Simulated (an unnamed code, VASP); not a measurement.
## HC20 in VASP and in the unnamed code

```
C H
1.0
     7.20155    0.00000    0.00000
    -3.31941    7.79078    0.00000
     0.00000    0.00000   22.79168
C H
40 2
Direct
  0.25011 0.16670 0.17550
  0.25011 0.66670 0.17550
  0.75011 0.16670 0.17550
  0.75011 0.66670 0.17550
  0.24989 0.33330 0.17550
  0.24989 0.83330 0.17550
  0.74989 0.33330 0.17550
  0.74989 0.83330 0.17550
  0.25011 0.41670 0.22913
  0.25011 0.91670 0.22913
  0.75011 0.41670 0.22913
  0.75011 0.91670 0.22913
  0.24989 0.08330 0.22913
  0.24989 0.58330 0.22913
  0.74989 0.08330 0.22913
  0.74989 0.58330 0.22913
  0.25005 0.16765 0.28273
  0.25005 0.66765 0.28273
  0.75005 0.16765 0.28273
  0.75005 0.66765 0.28273
  0.24995 0.33235 0.28273
  0.24995 0.83235 0.28273
  0.74995 0.33235 0.28273
  0.74995 0.83235 0.28273
  0.25006 0.41834 0.33654
  0.25006 0.91834 0.33654
  0.75006 0.41834 0.33654
  0.75006 0.91834 0.33654
  0.24994 0.08166 0.33654
  0.24994 0.58166 0.33654
  0.74994 0.08166 0.33654
  0.74994 0.58166 0.33654
  0.25019 0.17717 0.38574
  0.25019 0.67717 0.38574
  0.75019 0.17717 0.38574
  0.75019 0.67717 0.38574
  0.24981 0.32283 0.38574
  0.24981 0.82283 0.38574
  0.74981 0.32283 0.38574
  0.74981 0.82283 0.38574
  0.99981 0.28445 0.43357
  0.99981 0.36121 0.43357
```

Alike in both runs: task single point; functional LDA; k mesh 4 × 4 × 1; occupations gaussian, width 0.05 eV; no spin polarisation.

|  | VASP | unnamed code |
| --- | --- | --- |
| version | VASP 6.6.1 | unnamed code |
| potentials or method | VASP PAW LDA potentials, release 64 (C, H) | scalar-relativistic, plane waves, PAW |
| plane-wave cutoff (eV) | 520 | 420 |
| valence electrons in the cell | 162 | 162 |

```csv
,VASP,unnamed code,unnamed code less VASP
gap on the k mesh at the Fermi level (eV),0.02,0.02,0.000
least direct gap on the mesh (eV),0.04,0.04,+0.001
rms of the force components (eV/Å),1.916,1.921,+0.0054
```

The unnamed code warns that its potentials were made for another functional, while VASP's fit it. LDA's correlation is that of Perdew and Zunger in VASP and of Perdew and Wang (1992) in the unnamed code. Atom by atom the forces differ by 0.030 eV/Å (rms over components).

Time and hardware:

|  | VASP | unnamed code |
| --- | --- | --- |
| wall time | not given | 86 s |
| run on | 1 MPI rank | 4 threads |
| processor | AMD EPYC 7R13 (Zen 3) | Arm Neoverse N1 |
| GPUs | 1 NVIDIA H100 GPU | none |
| launch command | `mpirun -np 1 vasp_std > vasp.out` | `dft run input.yaml --threads 4 --pin off --max-ram 12288MiB --backend cpu --events-out ev --progress --plain --runs-dir out` |

Each run was timed once on a shared host, so it is rough. A time includes anything else that the run computed. The unnamed code was a development build. These times show the scale of the cost.
